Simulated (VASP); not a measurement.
# Si4IrPd: single point with PBE

Si4IrPd:

```xyz
6
Lattice="2.0348 1.1748 6.6456 -2.0348 1.1748 6.6456 0.0000 -2.3496 6.6456" Properties=species:S:1:pos:R:3 pbc="T T T"
Si    0.0000    0.0000   12.5026
Si    0.0000    0.0000    2.4592
Si    0.0000    0.0000   17.4775
Si    0.0000    0.0000    7.4341
Pd    0.0000    0.0000    9.9684
Ir    0.0000    0.0000    0.0000
```

The cell was generated, and may not be a known phase.

- Program: VASP 6.6.1
- Task: single point
- Functional: PBE
- Potentials or basis: VASP PAW PBE potentials, release 64 (Si, Pd, Ir)
- Cutoff: 500 eV
- k mesh: 6 × 6 × 6
- Occupations: gaussian, width 0.1 eV
- Spin: no spin polarisation

The pressure is 0.0 GPa. The largest force is 0.068 eV/Å and the band gap on the k mesh is zero (an odd number of electrons rules out a gap without spin polarisation).

Forces in eV/Å, atoms in the order of the input:
```
Si   0.000  0.000 -0.052
Si   0.000  0.000 -0.068
Si   0.000  0.000  0.068
Si   0.000  0.000  0.052
Pd   0.000  0.000  0.000
Ir   0.000  0.000  0.000
```

Stress tensor (GPa, compression positive):
```
 0.06  0.00  0.00
 0.00  0.06  0.00
 0.00  0.00 -0.18
```

Levels at points of the mesh, in eV from the Fermi level:
| k point | band 15 | band 16 | band 17 | band 18 | band 19 | band 20 | band 21 | band 22 |
| --- | --- | --- | --- | --- | --- | --- | --- | --- |
| (0.00, 0.00, 0.00) | -0.79 | -0.79 | 1.08 | 2.54 | 3.01 | 3.01 | 3.32 | 3.32 |
| (0.50, 0.00, 0.00) | -2.37 | -2.16 | -1.38 | -1.17 | 0.66 | 2.19 | 4.11 | 4.28 |
| (0.50, 0.50, 0.00) | -2.98 | -2.73 | -0.83 | -0.79 | 0.92 | 1.12 | 2.90 | 3.44 |
| (0.50, 0.50, 0.50) | 0.10 | 0.28 | 0.59 | 0.59 | 1.21 | 1.21 | 2.85 | 3.14 |

It took 2.9 min on 1 thread of Intel Xeon 8481C, with other jobs on the host, peak memory 0.42 GiB.

Caveat: spin-orbit coupling is left out, which moves the levels of the heavy elements; an odd number of electrons without spin polarisation forces a metal; a magnetic or distorted state may lie lower.
